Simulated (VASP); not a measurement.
# Fe in VASP: further runs, part 2 of 2

VASP 6.6.1. Earlier steps stand in the parts before.

### Step 3. Single point, PBEsol, collinear spin, ferromagnetic start

Contents of INCAR:

```
SYSTEM = Fe
ALGO     = Normal         ! electronic algorithm
DIPOL    = 0.5 0.5 0.500
EDIFF    = 1E-6           ! SCF threshold, eV
ENCUT    = 520            ! plane-wave cutoff, eV
GGA      = PS             ! functional
IDIPOL   = 3            
ISIF     = 2              ! what is computed and relaxed
ISMEAR   = -1             ! smearing method
ISPIN    = 2              ! spin polarisation
LASPH    = .TRUE.         ! aspherical terms in the spheres
LCHARG   = .FALSE.        ! write CHGCAR
LDIPOL   = .TRUE.       
LMAXMIX  = 4              ! l up to which the mixer works
LORBIT   = 11             ! projections on sites
LREAL    = .FALSE.        ! projectors in reciprocal space
LWAVE    = .FALSE.        ! write WAVECAR
MAGMOM   = 2.5            ! initial moments
NBANDS   = 14             ! bands
NELM     = 150            ! most SCF steps
PREC     = Accurate       ! precision mode
SIGMA    = 0.1            ! smearing width, eV
```

Contents of KPOINTS:

```
k-points
0
G
  18 18 1
  0 0 0
```

Contents of POSCAR:

```
Fe
1.0
    2.4145914292      0.0000000000      0.0000000000
   -0.8048638097      2.2764986311      0.0000000000
    0.0000000000      0.0000000000      7.0000000000
Fe
1
Direct
    0.0000000000      0.0000000000      0.5000000000
```

Potentials or basis: VASP PAW PBE potentials, release 64 (Fe).

On the command line:

```console
$ cat potpaw_PBE.64/Fe/POTCAR > POTCAR
$ mpirun -np 1 vasp_std > vasp.out
```

OUTCAR:

```text
SYSTEM = Fe
   EDIFF = 1E-6
   ENCUT = 520
   GGA = PS
   ISIF = 2
   ISMEAR = -1
   ISPIN = 2
   LASPH = .TRUE.
   LORBIT = 11
   LREAL = .FALSE.
   NELM = 150
   PREC = Accurate

 ion  position               nearest neighbor table
   1  0.000  0.000  0.500-

  LATTYP: Found a base centered orthorhombic cell.
 ALAT       =     2.7881300232
 B/A-ratio  =     1.4142135624
 C/A-ratio  =     2.5106433135

  Lattice vectors:

 A1 = (   2.4145914292,   0.0000000000,   0.0000000000)
 A2 = (  -0.8048638097,   2.2764986311,   0.0000000000)
 A3 = (   0.0000000000,   0.0000000000,   7.0000000000)

Analysis of symmetry for initial positions (statically):
=====================================================================
 Subroutine PRICEL returns:
 Original cell was already a primitive cell.

 Routine SETGRP: Setting up the symmetry group for a
 base centered orthorhombic supercell.

 Subroutine GETGRP returns: Found  8 space group operations
 (whereof  8 operations were pure point group operations)
 out of a pool of  8 trial point group operations.

The static configuration has the point symmetry D_2h.

Analysis of symmetry for dynamics (positions and initial velocities):
=====================================================================
 Subroutine PRICEL returns:
 Original cell was already a primitive cell.

 Routine SETGRP: Setting up the symmetry group for a
 base centered orthorhombic supercell.

 Subroutine GETGRP returns: Found  8 space group operations
 (whereof  8 operations were pure point group operations)
 out of a pool of  8 trial point group operations.

The dynamic configuration has the point symmetry D_2h.

Analysis of structural, dynamic, and magnetic symmetry:
=====================================================================
 Subroutine PRICEL returns:
 Original cell was already a primitive cell.

 Routine SETGRP: Setting up the symmetry group for a
 base centered orthorhombic supercell.

 Subroutine GETGRP returns: Found  8 space group operations
 (whereof  8 operations were pure point group operations)
[... 174 lines left out ...]
     12      23.2430      0.00000
     13      24.0303      0.00000
     14      24.8860      0.00000
[... 379 lines left out ...]
      3      -3.7712      1.00000
      4      -3.5860      1.00000
      5      -2.5870      1.00000
      6      -2.4278      0.99999
      7       0.9904      0.00000
      8       4.0445      0.00000
      9      10.9079      0.00000
     10      12.0414      0.00000
     11      14.1863      0.00000
     12      18.0744      0.00000
     13      20.9623      0.00000
     14      23.3753      0.00000

 [... further k-points ...]

 spin component 2

 k-point     1 :       0.0000    0.0000    0.0000
  band No.  band energies     occupation
      1      -6.4639      1.00000
      2      -2.1830      0.99989
      3      -1.6708      0.98260
      4      -0.6508      0.00209
      5       0.2993      0.00000
      6       0.3446      0.00000
      7       0.5750      0.00000
      8       3.2544      0.00000
      9       9.6385      0.00000
     10      11.7183      0.00000
     11      21.0048      0.00000
     12      24.2890      0.00000
     13      24.3103      0.00000
     14      25.5536      0.00000
[... 379 lines left out ...]
      3      -1.5058      0.91561
      4      -1.0789      0.13189
      5       0.1111      0.00000
      6       0.3945      0.00000
      7       2.0394      0.00000
      8       4.3379      0.00000
      9      11.1903      0.00000
     10      12.5605      0.00000
     11      14.9452      0.00000
     12      18.5037      0.00000
     13      21.1399      0.00000
     14      24.1590      0.00000

 [... further k-points ...]

------------------------ aborting loop because EDIFF is reached ----------------------------------------

 vacuum level on the upper side and lower side of the slab       (xc-potential included)        -1.068        -1.068

  FORCE on cell =-STRESS in cart. coord.  units (eV):
  Direction    XX          YY          ZZ          XY          YZ          ZX
  --------------------------------------------------------------------------------------
  -------------------------------------------------------------------------------------
  Total       -1.4639654     -1.8452218     -0.0628943     -0.5391780      0.0000000      0.0000000
  in kB      -60.9582242    -76.8334040     -2.6188622    -22.4508946      0.0000000      0.0000000
  external PRESSURE =     -46.8034968 kB  Pullay stress =       0.0000000 kB

 VOLUME and BASIS-vectors are now :
 -----------------------------------------------------------------------------
  energy-cutoff  :      520.00
  volume of cell :       38.48
      direct lattice vectors                 reciprocal lattice vectors
     2.414591429  0.000000000  0.000000000     0.414148741  0.146423692  0.000000000
    -0.804863810  2.276498631  0.000000000     0.000000000  0.439271075  0.000000000
     0.000000000  0.000000000  7.000000000     0.000000000  0.000000000  0.142857143

 POSITION                                       TOTAL-FORCE (eV/Angst)
 -----------------------------------------------------------------------------------
      0.00000      0.00000      3.50000         0.000000      0.000000      0.000000
 -----------------------------------------------------------------------------------
    total drift:                               -0.000000      0.000000      0.000000

  FREE ENERGIE OF THE ION-ELECTRON SYSTEM (eV)
  ---------------------------------------------------
  free  energy   TOTEN  =        -7.0378899981 eV

  energy  without entropy=       -6.9940915762  energy(sigma->0) =       -7.01599079

 vacuum level on the upper side and lower side of the slab         2.380         2.380

 total charge

# of ion       s       p       d       tot
------------------------------------------
    1        0.485   0.298   6.175   6.957

 magnetization (x)

# of ion       s       p       d       tot
------------------------------------------
    1        0.021   0.005   2.743   2.769
```

stdout:

```text
POSCAR found type information on POSCAR Fe
 POSCAR found :  1 types and       1 ions
 scaLAPACK will be used
 -----------------------------------------------------------------------------
|                                                                             |
|                                                                             |
|     You enforced a specific xc type in the INCAR file but a different       |
|     I HOPE YOU KNOW WHAT YOU ARE DOING!                                     |
|                                                                             |
 -----------------------------------------------------------------------------

 LDA part: xc-table for (Slater+PW92), standard interpolation
 POSCAR, INCAR and KPOINTS ok, starting setup
 FFT: planning ... GRIDC
 FFT: planning ... GRID_SOFT
 FFT: planning ... GRID
 WAVECAR not read
 entering main loop
```

It took 54 s on 1 thread of AMD EPYC 9R45 (Zen 5), shared host; peak memory 0.17 GiB.

Results:

```yaml
Free_energy: -7.0379 eV
Net_moment: 2.85 μB per cell
Site_moments: Fe +2.77 μB
Valence_electrons_inside_the_program's_atomic_spheres: Fe 6.96
```

Caveat: the PAW data sets were made with another functional, which shifts forces and pressure a little.

### Step 4. Single point, PBEsol, collinear spin, ferromagnetic start

This run uses another cell than the first one.

Contents of INCAR:

```
SYSTEM = Fe
ALGO     = Normal         ! electronic algorithm
DIPOL    = 0.5 0.5 0.500
EDIFF    = 1E-7           ! SCF threshold, eV
ENCUT    = 520            ! plane-wave cutoff, eV
GGA      = PS             ! functional
IDIPOL   = 3            
ISIF     = 2              ! what is computed and relaxed
ISMEAR   = -1             ! smearing method
ISPIN    = 2              ! spin polarisation
LASPH    = .True.         ! aspherical terms in the spheres
LCHARG   = .False.        ! write CHGCAR
LDIPOL   = .True.       
LMAXMIX  = 4              ! l up to which the mixer works
LORBIT   = 11             ! projections on sites
LREAL    = .False.        ! projectors in reciprocal space
LWAVE    = .False.        ! write WAVECAR
MAGMOM   = 2.5            ! initial moments
NBANDS   = 14             ! bands
NELM     = 150            ! most SCF steps
PREC     = Accurate       ! precision mode
SIGMA    = 0.1            ! smearing width, eV
```

Contents of KPOINTS:

```
k-points
0
Gamma
  18 18 1
  0 0 0
```

Changes to POSCAR since step 3:

```diff
@@ -4,3 +4,3 @@
    -0.8048638097      2.2764986311      0.0000000000
-    0.0000000000      0.0000000000      7.0000000000
+    0.0000000000      0.0000000000     16.0000000000
 Fe
```

On the command line:

```console
$ cat potpaw_PBE.64/Fe/POTCAR > POTCAR
$ mpirun -np 1 vasp_std > vasp.out
```

Run time: 3.4 min. Hardware: 1 thread of AMD EPYC 9R45 (Zen 5), shared host; peak memory 0.3 GiB.

It converged, with:

- Free energy: -7.0324 eV
- Net moment: 2.85 μB per cell
- Site moments: Fe +2.77 μB
- Valence electrons inside the program's atomic spheres: Fe 6.96

Levels at points of the mesh, in eV from the Fermi level:
Spin up:
| k point | band 3 | band 4 | band 5 | band 6 | band 7 | band 8 |
| --- | --- | --- | --- | --- | --- | --- |
| (0.00, 0.00, 0.00) | -2.91 | -1.31 | -1.24 | -0.94 | 0.07 | 4.29 |
| (0.50, 0.00, 0.00) | -1.97 | -1.18 | -0.53 | 1.43 | 5.55 | 7.02 |
| (0.50, 0.50, 0.00) | -2.04 | -1.70 | 0.31 | 3.64 | 8.40 | 9.63 |
Spin down:
```
           k point  band 1  band 2  band 3  band 4  band 5  band 6  band 7  band 8
(0.00, 0.00, 0.00)   -5.19   -0.91   -0.35    0.43    1.57    1.61    1.84    4.35
(0.50, 0.00, 0.00)   -2.12   -1.07    1.15    1.62    1.78    2.26    7.02    7.71
(0.50, 0.50, 0.00)   -2.21   -0.86    0.72    1.56    2.84    4.09    9.69   10.24
```

Caveat: the PAW data sets were made with another functional, which shifts forces and pressure a little.

### Step 5. Single point, PBEsol, collinear spin, ferromagnetic start

This run uses another cell than the first one.

Contents of INCAR:

```
PREC     = Accurate       # precision mode
ENCUT    = 520            # plane-wave cutoff, eV
EDIFF    = 1E-7           # SCF threshold, eV
ISMEAR   = -1             # smearing method
SIGMA    = 0.1            # smearing width, eV
LREAL    = F              # projectors in reciprocal space
LASPH    = T              # aspherical terms in the spheres
NELM     = 150            # most SCF steps
ALGO     = Normal         # electronic algorithm
ISIF     = 2              # what is computed and relaxed
LWAVE    = F              # write WAVECAR
LCHARG   = T              # write CHGCAR
ISPIN    = 2              # spin polarisation
MAGMOM   = 2.5            # initial moments
LORBIT   = 11             # projections on sites
LMAXMIX  = 4              # l up to which the mixer works
LDIPOL   = T            
IDIPOL   = 3            
DIPOL    = 0.5 0.5 0.500
GGA      = PS             # functional
LELF     = T              # ELF
LVHAR    = T            
LVACPOTAV= T            
NBANDS   = 14             # bands
```

Contents of KPOINTS:

```
Automatic mesh
0
Gamma
  18 18 1
```

POSCAR is that of step 4.

On the command line:

```console
$ cat potpaw_PBE.64/Fe/POTCAR > POTCAR
$ mpirun -np 1 vasp_std > vasp.out
```

It took 3.3 min on 1 thread of AMD EPYC 9R45 (Zen 5), shared host; peak memory 0.3 GiB.

The run converged. Its results:

```yaml
Free_energy: -7.0324 eV
Net_moment: 2.85 μB per cell
Site_moments: Fe +2.77 μB
Valence_electrons_inside_the_program's_atomic_spheres: Fe 6.96
```

Levels at points of the mesh, in eV from the Fermi level:
Spin up:
```csv
k point,band 3,band 4,band 5,band 6,band 7,band 8
"(0.00, 0.00, 0.00)",-2.91,-1.31,-1.24,-0.94,0.07,4.29
"(0.50, 0.00, 0.00)",-1.97,-1.18,-0.53,1.43,5.55,7.02
"(0.50, 0.50, 0.00)",-2.04,-1.70,0.31,3.64,8.40,9.63
```
Spin down:
| k point | band 1 | band 2 | band 3 | band 4 | band 5 | band 6 | band 7 |
| --- | --- | --- | --- | --- | --- | --- | --- |
| (0.00, 0.00, 0.00) | -5.19 | -0.91 | -0.35 | 0.43 | 1.57 | 1.61 | 1.84 |
| (0.50, 0.00, 0.00) | -2.12 | -1.07 | 1.15 | 1.62 | 1.78 | 2.26 | 7.02 |
| (0.50, 0.50, 0.00) | -2.21 | -0.86 | 0.72 | 1.56 | 2.84 | 4.09 | 9.69 |

Caveat: the PAW data sets were made with another functional, which shifts forces and pressure a little.
